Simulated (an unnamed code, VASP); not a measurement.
## TiO: VASP beside the unnamed code

File POSCAR:

```
TiO
1.0
    3.0543329017     -0.0506268666      0.0118645954
   -1.5710106034      2.6498467261     -0.0139353822
    0.0126737107     -0.0098713744      3.2778685779
Ti O
1 1
Direct
    0.6620042567      0.2992635663     -0.0324780062
   -0.0537248611     -0.0316539179      0.4519320131
```

The input INCAR.step1:

```
SYSTEM = TiO
ALGO = Normal
EDIFF = 1E-4
ENCUT = 520
GGA = PE
ISMEAR = 0
LASPH = .TRUE.
LCHARG = .FALSE.
LREAL = .FALSE.
LWAVE = .TRUE.
NBANDS = 16
NELM = 80
PREC = Accurate
SIGMA = 0.01
```

INCAR.step2

```
SYSTEM = TiO
ALGO = Normal
EDIFF = 1E-7
ENCUT = 520
ISIF = 2
ISMEAR = 0
ISTART = 1
LASPH = .TRUE.
LCHARG = .FALSE.
LMIXTAU = .TRUE.
LREAL = .FALSE.
LWAVE = .FALSE.
METAGGA = R2SCAN
NBANDS = 16
NELM = 80
PREC = Accurate
SIGMA = 0.01
```

Contents of KPOINTS:

```
k-points
0
G
  12 12 8
  0 0 0
```

Input for the unnamed code:

```yaml
crystal:
  lattice:
    - [3.0543329017, -0.0506268666, 0.0118645954]
    - [-1.5710106034, 2.6498467261, -0.0139353822]
    - [0.0126737107, -0.0098713744, 3.2778685779]
  atoms:
    - { symbol: Ti, position: [0.6620042567, 0.2992635663, -0.0324780062] }
    - { symbol: O, position: [-0.0537248611, -0.0316539179, 0.4519320131] }
basis:
  ecutwfc: 500
kpoints:
  mp_grid: { grid: [12, 12, 8] }
hamiltonian:
  xc: r2scan
scf:
  occupations: { method: gaussian, width: 0.01 }
output:
  forces: true
  stress: true
  eigenvalues: true
```

Change from the starting cell: all atoms moved at random (sigma 0.1 Å), cell strained at random (1 %).

Alike in both runs: task single point; functional r2SCAN; k mesh 12 × 12 × 8; occupations gaussian, width 0.01 eV; no spin polarisation.

```csv
,VASP,unnamed code
version,VASP 6.6.1,unnamed code
potentials or method,"VASP PAW PBE potentials, release 64 (Ti_sv, O), cutoff 520 eV","scalar-relativistic, plane waves, PAW"
valence electrons in the cell,18,18
```

```tsv
	VASP	unnamed code	unnamed code less VASP
gap on the k mesh at the Fermi level (eV)	0.21	0.20	-0.003
least direct gap on the mesh (eV)	0.52	0.52	-0.002
pressure (GPa)	-39.2	-39.5	-0.39
traceless stress, the component that is largest in VASP (GPa)	-15.02	-15.15	-0.126
rms of the force components (eV/Å)	0.218	0.213	-0.0051
```

VASP's potentials were made for PBE, not for r2SCAN. Atom by atom the forces differ by 0.008 eV/Å (rms over components). Both programs put the cell under strong tension, so it lies far from rest at this level. The functional is the same, so the differences come from potentials, cutoffs and numerics.

Noted on VASP's run: the cell as given lies far from equilibrium.

How long it took:

|  | VASP | unnamed code |
| --- | --- | --- |
| wall time | not given | 40 s |
| run on | 1 core | 1 thread |
| processor | AMD EPYC 9R45 (Zen 5) | Arm Neoverse V1 |
| launch command | `mpirun -np 1 vasp_std > vasp.out` | `dft run input.yaml --threads 1 --pin off --max-ram 2560MiB --backend cpu --events-out ev --progress --plain --runs-dir out` |

Each run was timed once on a shared host, so it is rough. A run may also have computed things that aren't shown. The unnamed code was a development build.
